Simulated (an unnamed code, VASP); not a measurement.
SrCl2: VASP beside the unnamed code

INCAR

```
SYSTEM = SrCl2
  PREC = Accurate
  ENCUT = 500
  EDIFF = 1E-6
  ISMEAR = -1
  SIGMA = 0.5
  LREAL = .False.
  LASPH = .True.
  NELM = 120
  ALGO = Normal
  ISIF = 2
  LWAVE = .False.
  LCHARG = .False.
  GGA = PE
  NBANDS = 19
  GGA_COMPAT = .False.
```

File KPOINTS:

```
regular mesh
0
Gamma
  6 6 4
  0 0 0
```

Contents of POSCAR:

```
SrCl2
1.0
    4.4072489055      0.0000000000      0.0000000000
   -2.2036244528      3.8167895130      0.0000000000
    0.0000000000      0.0000000000      5.5960650195
Sr Cl
1 2
Direct
    0.0000000000      0.0000000000      0.0000000000
    0.3333333333      0.6666666667      0.2486950203
    0.6666666667      0.3333333333      0.7513049797
```

Input for the unnamed code:

```yaml
crystal:
  lattice:
    - [4.4072489055, 0.0, 0.0]
    - [-2.2036244528, 3.816789513, 0.0]
    - [0.0, 0.0, 5.5960650195]
  atoms:
    - { symbol: Sr, position: [0.0, 0.0, 0.0] }
    - { symbol: Cl, position: [0.3333333333, 0.6666666667, 0.2486950203] }
    - { symbol: Cl, position: [0.6666666667, 0.3333333333, 0.7513049797] }
kpoints:
  mp_grid: { grid: [6, 6, 4] }
hamiltonian:
  xc: pbe
scf:
  occupations: { method: fermi_dirac, width: 0.5 }
  n_extra_bands: 4
output:
  forces: true
  stress: true
  eigenvalues: true
```

Alike in both runs: task single point; functional PBE; k mesh 6 × 6 × 4; occupations fermi-dirac, width 0.5 eV; no spin polarisation.

|  | VASP | unnamed code |
| --- | --- | --- |
| version | VASP 6.6.1 | unnamed code |
| potentials or method | VASP PAW PBE potentials, release 64 (Sr_sv, Cl) | plane waves |
| plane-wave cutoff (eV) | 500 | 420 |
| valence electrons in the cell | 24 | 24 |

The unnamed code gave:

```
pressure (GPa)                     : 1.2
rms of the force components (eV/Å) : 0.003
```

Question: Estimate VASP's values.

Answer: Pressure (GPa): 1.3; rms of the force components (eV/Å): 0.013.

Atom by atom the forces differ by 0.010 eV/Å (rms over components).

Time and hardware:

|  | VASP | unnamed code |
| --- | --- | --- |
| wall time | not given | 1.4 s |
| run on | 1 core | 4 threads |
| processor | Intel Xeon 8259CL | Arm Neoverse N1 |
| launch command | `mpirun -np 1 vasp_std > vasp.out` | `dft run input.yaml --threads 4 --pin off --max-ram 3686MiB --backend cpu --events-out ev --progress --plain --runs-dir out` |

Each run was timed once on a shared host, so it is rough. A time includes anything else that the run computed. The unnamed code was a development build.
